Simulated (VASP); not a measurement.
# TiW14 (a cell with a defect) in VASP: single point with PBE+D3(BJ)

Aim: the single point of TiW14 (a cell with a defect) with PBE+D3(BJ).

Everything below comes from runs of VASP 6.6.1. Logs are shortened: lines on timing, memory, paths and dates and some standing lists are left out, and cuts for length are marked.

## (1) The cell of the first run

The cell holds a defect, 15 atoms: a = 6.320 Å, b = 6.320 Å, c = 6.320 Å, α = 90.00°, β = 90.00°, γ = 90.00°.

## (2) Single point, PBE+D3(BJ)

Contents of INCAR:

```
SYSTEM = TiW14
ALGO = Normal
EDIFF = 1E-6
ENCUT = 520
GGA = PE
ISIF = 2
ISMEAR = -1
IVDW = 12
LASPH = .True.
LCHARG = .True.
LELF = .True.
LREAL = Auto
LVHAR = .True.
LWAVE = .False.
NBANDS = 117
NELM = 100
PREC = Accurate
SIGMA = 0.1
```

Contents of KPOINTS:

```
k-points
0
Gamma
  3 3 3
  0 0 0
```

Contents of POSCAR:

```
TiW14
1.0
    6.3200000000      0.0000000000      0.0000000000
    0.0000000000      6.3200000000      0.0000000000
    0.0000000000      0.0000000000      6.3200000000
Ti W
1 14
Direct
    0.0096925396     -0.0067975345     -0.0066330986
    0.5010625754      0.0005525420      0.0007038556
    0.0023424173      0.5018312949      0.0007061572
    0.0023398666      0.0005559059      0.5019858415
    0.2509311643      0.2504553139      0.2506106969
    0.4960450663      0.5068513465     -0.0027015524
    0.4960472972     -0.0028556866      0.5070029870
    0.7499222514      0.2529759352      0.2531318509
    0.0057514446      0.5068504986      0.5069997816
    0.2533916064      0.7495054312      0.2553350900
    0.2533897094      0.2551740605      0.7496591571
    0.5011951484      0.5017002082      0.5018533987
    0.7524395315      0.7519679309      0.2506088375
    0.7524398622      0.2504566659      0.7521207953
    0.7477247192      0.7495059876      0.7496604015
```

Potentials or basis: VASP PAW PBE potentials, release 64 (Ti_sv, W_sv).

Run with:

```
cat potpaw_PBE.64/Ti_sv/POTCAR potpaw_PBE.64/W_sv/POTCAR > POTCAR
mpirun -np 1 vasp_std > vasp.out
```

OUTCAR:

```text
SYSTEM = TiW14
   EDIFF = 1E-6
   ENCUT = 520
   GGA = PE
   ISIF = 2
   ISMEAR = -1
   IVDW = 12
   LASPH = .True.
   LREAL = Auto
   NELM = 100
   PREC = Accurate
 IVDW          = 12

 ion  position               nearest neighbor table
   1  0.010  0.993  0.993-  10 2.74  15 2.74  11 2.74  13 2.76   5 2.76  14 2.76   8 2.84   2 3.11
                             3 3.11   4 3.11
   2  0.501  0.001  0.001-  15 2.73  14 2.74  13 2.74   5 2.74  11 2.75  10 2.75   8 2.75   1 3.11
                             7 3.12   6 3.12   6 3.20   7 3.20
   3  0.002  0.502  0.001-  11 2.73  14 2.74   5 2.74  13 2.74  15 2.75  10 2.75   8 2.75   1 3.11
                             6 3.12   9 3.12   9 3.20   6 3.20
   4  0.002  0.001  0.502-  10 2.73  13 2.74   5 2.74  14 2.74  15 2.75  11 2.75   8 2.75   1 3.11
                             9 3.12   7 3.12   7 3.20   9 3.20
   5  0.251  0.250  0.251-   4 2.74   3 2.74   2 2.74  12 2.75   7 2.75   6 2.75   1 2.76   9 2.77
                             8 3.15  11 3.15  10 3.15  10 3.17  11 3.17   8 3.17
   6  0.496  0.507  0.997-  11 2.71  15 2.71  10 2.71  13 2.75   5 2.75  14 2.77   8 2.79   2 3.12
                             3 3.12  12 3.13  12 3.19   3 3.20   2 3.20
   7  0.496  0.997  0.507-  10 2.71  15 2.71  11 2.71   5 2.75  14 2.75  13 2.77   8 2.79   2 3.12
                             4 3.12  12 3.13  12 3.19   4 3.20   2 3.20
   8  0.750  0.253  0.253-  12 2.72   4 2.75   3 2.75   2 2.75   9 2.79   7 2.79   6 2.79   1 2.84
                            14 3.15   5 3.15  13 3.15  13 3.17   5 3.17  14 3.17
   9  0.006  0.507  0.507-  10 2.71  11 2.71  15 2.71  13 2.75  14 2.75   5 2.77   8 2.79   4 3.12
                             3 3.12  12 3.13  12 3.19   3 3.20   4 3.20
  10  0.253  0.750  0.255-   9 2.71   7 2.71  12 2.71   6 2.71   4 2.73   1 2.74   2 2.75   3 2.75
                            13 3.15   5 3.15   5 3.17  13 3.17
  11  0.253  0.255  0.750-   6 2.71   9 2.71  12 2.71   7 2.71   3 2.73   1 2.74   2 2.75   4 2.75
                             5 3.15  14 3.15  14 3.17   5 3.17
  12  0.501  0.502  0.502-  10 2.71  11 2.71  15 2.71   8 2.72   5 2.75  14 2.75  13 2.75   9 3.13
                             7 3.13   6 3.13   6 3.19   7 3.19   9 3.19
  13  0.752  0.752  0.251-   4 2.74   2 2.74   3 2.74  12 2.75   9 2.75   6 2.75   1 2.76   7 2.77
                             8 3.15  10 3.15  15 3.15  15 3.17  10 3.17   8 3.17
  14  0.752  0.250  0.752-   3 2.74   2 2.74   4 2.74  12 2.75   7 2.75   9 2.75   1 2.76   6 2.77
                             8 3.15  15 3.15  11 3.15  11 3.17  15 3.17   8 3.17
  15  0.748  0.750  0.750-   6 2.71   7 2.71  12 2.71   9 2.71   2 2.73   1 2.74   3 2.75   4 2.75
                            14 3.15  13 3.15  13 3.17  14 3.17

  LATTYP: Found a simple cubic cell.
 ALAT       =     6.3200000000

  Lattice vectors:

 A1 = (   6.3200000000,   0.0000000000,   0.0000000000)
 A2 = (   0.0000000000,   6.3200000000,   0.0000000000)
 A3 = (   0.0000000000,   0.0000000000,   6.3200000000)

Analysis of symmetry for initial positions (statically):
=====================================================================
 Subroutine PRICEL returns:
 Original cell was already a primitive cell.

 Routine SETGRP: Setting up the symmetry group for a
 simple cubic supercell.

 Subroutine GETGRP returns: Found  2 space group operations
 (whereof  1 operations were pure point group operations)
 out of a pool of 48 trial point group operations.

The static configuration has the point symmetry C_1 .
 The point group associated with its full space group is C_1h.

Analysis of symmetry for dynamics (positions and initial velocities):
=====================================================================
 Subroutine PRICEL returns:
 Original cell was already a primitive cell.

 Routine SETGRP: Setting up the symmetry group for a
 simple cubic supercell.

 Subroutine GETGRP returns: Found  2 space group operations
 (whereof  1 operations were pure point group operations)
 out of a pool of 48 trial point group operations.

The dynamic configuration has the point symmetry C_1 .
 The point group associated with its full space group is C_1h.

 Subroutine INISYM returns: Found  2 space group operations
 (whereof  1 operations are pure point group operations),
 and found     1 'primitive' translations

----------------------------------------------------------------------------------------

                                     Primitive cell

  volume of cell :     252.4360

  direct lattice vectors                    reciprocal lattice vectors
     6.320000000  0.000000000  0.000000000     0.158227848  0.000000000  0.000000000
     0.000000000  6.320000000  0.000000000     0.000000000  0.158227848  0.000000000
     0.000000000  0.000000000  6.320000000     0.000000000  0.000000000  0.158227848

  length of vectors
     6.320000000  6.320000000  6.320000000     0.158227848  0.158227848  0.158227848

  position of ions in fractional coordinates (direct lattice)
     0.009692540  0.993202465  0.993366901
     0.501062575  0.000552542  0.000703856
     0.002342417  0.501831295  0.000706157
     0.002339867  0.000555906  0.501985842
     0.250931164  0.250455314  0.250610697
     0.496045066  0.506851346  0.997298448
     0.496047297  0.997144313  0.507002987
     0.749922251  0.252975935  0.253131851
     0.005751445  0.506850499  0.506999782
     0.253391606  0.749505431  0.255335090
     0.253389709  0.255174061  0.749659157
     0.501195148  0.501700208  0.501853399
     0.752439532  0.751967931  0.250608838
     0.752439862  0.250456666  0.752120795
     0.747724719  0.749505988  0.749660402

  ion indices of the primitive-cell ions
   primitive index   ion index
                 1           1
                 2           2
                 3           3
                 4           4
                 5           5
                 6           6
                 7           7
                 8           8
                 9           9
                10          10
                11          11
                12          12
                13          13
                14          14
                15          15

----------------------------------------------------------------------------------------

 KPOINTS: k-points

Automatic generation of k-mesh.
 Grid dimensions read from file:
 generate k-points for:    3    3    3

 Generating k-lattice:

  Cartesian coordinates                     Fractional coordinates (reciprocal lattice)
     0.052742616  0.000000000  0.000000000     0.333333333  0.000000000  0.000000000
     0.000000000  0.052742616  0.000000000     0.000000000  0.333333333  0.000000000
     0.000000000  0.000000000  0.052742616     0.000000000  0.000000000  0.333333333

  Length of vectors
     0.052742616  0.052742616  0.052742616

  Shift w.r.t. Gamma in fractional coordinates (k-lattice)
     0.000000000  0.000000000  0.000000000

 Subroutine IBZKPT returns following result:
 ===========================================

 Found     10 irreducible k-points:

 Following reciprocal coordinates:
            Coordinates               Weight
  0.000000  0.000000  0.000000      1.000000
  0.333333  0.000000  0.000000      4.000000
  0.000000  0.000000  0.333333      2.000000
  0.333333  0.333333  0.000000      2.000000
  0.000000  0.333333  0.333333      4.000000
  0.333333  0.000000  0.333333      4.000000
 -0.333333  0.333333  0.000000      2.000000
  0.333333  0.333333  0.333333      4.000000
 -0.333333  0.333333  0.333333      2.000000
  0.333333 -0.333333  0.333333      2.000000
   k-points           NKPTS =     10   k-points in BZ     NKDIM =     10   number of bands    NBANDS=    117
   number of dos      NEDOS =    301   number of ions     NIONS =     15
   total plane-waves  NPLWV = 110592
   dimension x,y,z NGX =    48 NGY =   48 NGZ =   48
   dimension x,y,z NGXF=    96 NGYF=   96 NGZF=   96
   ions per type =               1  14
   NGX,Y,Z   is equivalent  to a cutoff of  12.63, 12.63, 12.63 a.u.
   NGXF,Y,Z  is equivalent  to a cutoff of  25.25, 25.25, 25.25 a.u.
 SYSTEM =  TiW14
   PREC   = accura    normal or accurate (medium, high low for compatibility)
   ISTART =      0    job   : 0-new  1-cont  2-samecut
   ICHARG =      2    charge: 1-file 2-atom 10-const
   ISPIN  =      1    spin polarized calculation?
   LNONCOLLINEAR =      F non collinear calculations
   LSORBIT =      F    spin-orbit coupling
   LASPH  =      T    aspherical Exc in radial PAW
   ENCUT  =  520.0 eV  38.22 Ry    6.18 a.u.  11.75 11.75 11.75*2*pi/ulx,y,z
   NELM   =    100;   NELMIN=  2; NELMDL= -5     # of ELM steps
   EDIFF  = 0.1E-05   stopping-criterion for ELM
   LREAL  =      T    real-space projection
   EDIFFG = 0.1E-04   stopping-criterion for IOM
   NSW    =      0    number of steps for IOM
   IBRION =     -1    ionic relax: 0-MD 1-quasi-New 2-CG
   NFREE  =      0    steps in history (QN), initial steepest desc. (CG)
   ISIF   =      2    stress and relaxation
   ISYM   =      2    0-nonsym 1-usesym 2-fastsym
   POTIM  = 0.5000    time-step for ionic-motion
   TEBEG  =    0.0;   TEEND  =   0.0 temperature during run
   PSTRESS=    0.0 pullay stress
   NELECT =     208.0000    total number of electrons
   NUPDOWN=      -1.0000    fix difference up-down
   EMIN   =  10.00;   EMAX   =-10.00  energy-range for DOS
   EFERMI =   0.00;   METHOD = LEGACY
   ISMEAR =    -1;   SIGMA  =   0.10  broadening in eV -4-tet -1-fermi 0-gaus
   EFERMI_NEDOS =   21; number of points for ismear=-14 and -15
   IALGO  =     38    algorithm
   IMIX   =      4    mixing-type and parameters
     AMIX     =   0.40;   BMIX     =  1.00
     AMIX_MAG =   1.60;   BMIX_MAG =  1.00
  volume/ion in A,a.u.               =      16.83       113.57
  Fermi-wavevector in a.u.,A,eV,Ry     =   1.534778  2.900310 32.049110  2.355543
  Thomas-Fermi vector in A             =   2.641658
   LORBIT       =      0    0 simple, 1 ext, 2 COOP (PROOUT), +10 PAW based schemes
   GGA     = PE    functional components
   LHFCALC =     F    Hartree Fock is set to
   AEXX    =    0.0000 exact exchange contribution
   IVDW    =    12    specifies the selected vdW correction
   LEPSILON=     F    determine dielectric tensor
   LRPA    =     F    only Hartree local field effects (RPA)
 non-spin polarized calculation
  energy-cutoff  :      520.00
  volume of cell :      252.44
 maximum number of plane-waves:      6859
   NGX = 23   NGY = 23   NGZ = 23

 number of electron     208.0000004 magnetization

 Free energy of the ion-electron system (eV)
  ---------------------------------------------------
  ext. energy  EPLUGINS =         0.00000000
  ---------------------------------------------------
  free energy    TOTEN  =      -186.48129844 eV

  energy without entropy =     -186.15391789  energy(sigma->0) =     -186.31760816

 E-fermi :  10.0896     XC(G=0): -13.1155

 val. band max:       10.0715367782   @ k =   0.0000   0.0000   0.0000
 cond. band min:      10.1067597572   @ k =   0.3333   0.0000   0.3333
 fundamental gap:      0.0352229790
 Fermi energy:        10.0895687736

 k-point     1 :       0.0000    0.0000    0.0000
  band No.  band energies     occupation
      1     -63.7756      2.00000
      2     -63.7255      2.00000
      3     -63.7254      2.00000
      4     -63.7132      2.00000
      5     -63.6906      2.00000
      6     -63.6807      2.00000
[... 108 lines left out ...]
    115      11.9252      0.00000
    116      11.9252      0.00000
[... 1069 lines left out ...]
    115      12.1780      0.00000
    116      12.5398      0.00000
 [bands above 116 left out]

------------------------ aborting loop because EDIFF is reached ----------------------------------------

 Edisp (eV)   -9.76756

 E8    (eV) :    -4.9833

  FORCE on cell =-STRESS in cart. coord.  units (eV):
  Direction    XX          YY          ZZ          XY          YZ          ZX
  --------------------------------------------------------------------------------------
  -------------------------------------------------------------------------------------
  Total      -9.96370    -9.96370    -9.95898     0.58226    -0.57928     0.57928
  in kB     -63.23825   -63.23825   -63.20828     3.69554    -3.67664     3.67664
  external pressure =      -63.23 kB  Pullay stress =        0.00 kB

 VOLUME and BASIS-vectors are now :
 -----------------------------------------------------------------------------
  energy-cutoff  :      520.00
  volume of cell :      252.44
      direct lattice vectors                 reciprocal lattice vectors
     6.320000000  0.000000000  0.000000000     0.158227848  0.000000000  0.000000000
     0.000000000  6.320000000  0.000000000     0.000000000  0.158227848  0.000000000
     0.000000000  0.000000000  6.320000000     0.000000000  0.000000000  0.158227848

 POSITION                                       TOTAL-FORCE (eV/Angst)
 -----------------------------------------------------------------------------------
      0.06126      6.27704      6.27808         0.000798     -0.000798     -0.001792
      3.16672      0.00349      0.00445        -0.008217     -0.006467     -0.006682
      0.01480      3.17157      0.00446         0.006467      0.008217     -0.006682
      0.01479      0.00351      3.17255         0.006477     -0.006477      0.007918
      1.58588      1.58288      1.58386        -0.007232     -0.007002     -0.006972
      3.13500      3.20330      6.30293        -0.001369      0.001369     -0.003651
      3.13502      6.30195      3.20426        -0.002292     -0.003810      0.002687
      4.73951      1.59881      1.59979         0.003837     -0.003837     -0.004149
      0.03635      3.20330      3.20424         0.003810      0.002292      0.002687
      1.60143      4.73687      1.61372        -0.008012      0.008012     -0.008374
      1.60142      1.61270      4.73785        -0.007851     -0.008598      0.008074
      3.16755      3.17075      3.17171        -0.008846      0.008846      0.008475
      4.75542      4.75244      1.58385         0.007002      0.007232     -0.006972
      4.75542      1.58289      4.75340         0.006829     -0.006829      0.007359
      4.72562      4.73688      4.73785         0.008598      0.007851      0.008074
 -----------------------------------------------------------------------------------
    total drift:                               -0.063975     -0.061418     -0.002856

  FREE ENERGIE OF THE ION-ELECTRON SYSTEM (eV)
  ---------------------------------------------------
  free  energy   TOTEN  =      -196.2488569313 eV

  energy  without entropy=     -195.9214763752  energy(sigma->0) =     -196.08516665
```

Run time: 10 min. Hardware: 1 thread of Intel Xeon (Emerald Rapids), shared host; peak memory 0.44 GiB.

What came out:

- Free energy: -196.2489 eV
- Pressure: -6.3 GPa
- Largest force: 0.015 eV/Å
- Band gap on the k mesh: zero (bands 104 and 105 overlap by 0.92 eV)
- Dispersion energy per atom: -0.651 eV

Forces in eV/Å, atoms in the order of the input:
```
Ti   0.001 -0.001 -0.002
W   -0.008 -0.006 -0.007
W    0.006  0.008 -0.007
W    0.006 -0.006  0.008
W   -0.007 -0.007 -0.007
W   -0.001  0.001 -0.004
W   -0.002 -0.004  0.003
W    0.004 -0.004 -0.004
W    0.004  0.002  0.003
W   -0.008  0.008 -0.008
W   -0.008 -0.009  0.008
W   -0.009  0.009  0.008
W    0.007  0.007 -0.007
W    0.007 -0.007  0.007
W    0.009  0.008  0.008
```

Stress tensor (GPa, compression positive):
```
-6.32  0.37  0.37
 0.37 -6.32 -0.37
 0.37 -0.37 -6.32
```

Levels at points of the mesh, in eV from the Fermi level:
```
           k point  band 101  band 102  band 103  band 104  band 105  band 106  band 107  band 108
(0.00, 0.00, 0.00)     -0.02     -0.02      0.29      0.29      0.35      1.12      1.12      1.17
```

Caveat: spin-orbit coupling is left out, which moves the levels of the heavy elements.

The gap in the log of VASP goes by the Fermi energy; the results here count the filled bands.